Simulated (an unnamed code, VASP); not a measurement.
C: VASP beside the unnamed code

```
C
1.0
     2.55030    0.00000    0.00000
    -1.27515    2.20862    0.00000
     0.00000    0.00000   12.08690
C
12
Direct
  0.00000 0.00000 0.18686
  0.00000 0.00000 0.68686
  0.00000 0.00000 0.31314
  0.00000 0.00000 0.81314
  0.33333 0.66667 0.52077
  0.66667 0.33333 0.02077
  0.33333 0.66667 0.97923
  0.66667 0.33333 0.47923
  0.33333 0.66667 0.64506
  0.66667 0.33333 0.14506
  0.33333 0.66667 0.85494
  0.66667 0.33333 0.35494
```

Alike in both runs: task single point; functional LDA; k mesh 12 × 12 × 2; occupations gaussian, width 0.05 eV; no spin polarisation.

|  | VASP | unnamed code |
| --- | --- | --- |
| version | VASP 6.6.1 | unnamed code |
| potentials or method | VASP PAW LDA potentials, release 64 (C), cutoff 520 eV | scalar-relativistic, plane waves, PAW |
| valence electrons in the cell | 48 | 48 |

VASP gave:

| Item | Value |
| --- | --- |
| gap on the k mesh at the Fermi level (eV) | 4.03 |
| least direct gap on the mesh (eV) | 4.88 |
| pressure (GPa) | -10.5 |
| traceless stress, the component that is largest in VASP (GPa) | 32.11 |
| rms of the force components (eV/Å) | 0.118 |

Problem. What did the unnamed code give for the same quantities?

Solution. gap on the k mesh at the Fermi level (eV): 4.04; least direct gap on the mesh (eV): 4.88; pressure (GPa): -12.0; traceless stress, the component that is largest in VASP (GPa): 31.94; rms of the force components (eV/Å): 0.110.

LDA's correlation is that of Perdew and Zunger in VASP and of Perdew and Wang (1992) in the unnamed code. Atom by atom the forces differ by 0.008 eV/Å (rms over components).

How long it took:

|  | VASP | unnamed code |
| --- | --- | --- |
| wall time | not given | 6.6 s |
| run on | 1 core | 2 threads |
| processor | Intel Xeon 6975P-C (Granite Rapids) | Arm Neoverse N1 |
| launch command | `mpirun -np 1 vasp_std > vasp.out` | `dft run input.yaml --threads 2 --pin off --max-ram 4096MiB --backend cpu --events-out ev --progress --plain --runs-dir out` |

Each run was timed once on a host shared with other jobs, which can slow it. A run may also have computed things that aren't shown. The unnamed code was a development build. These times show the scale of the cost.
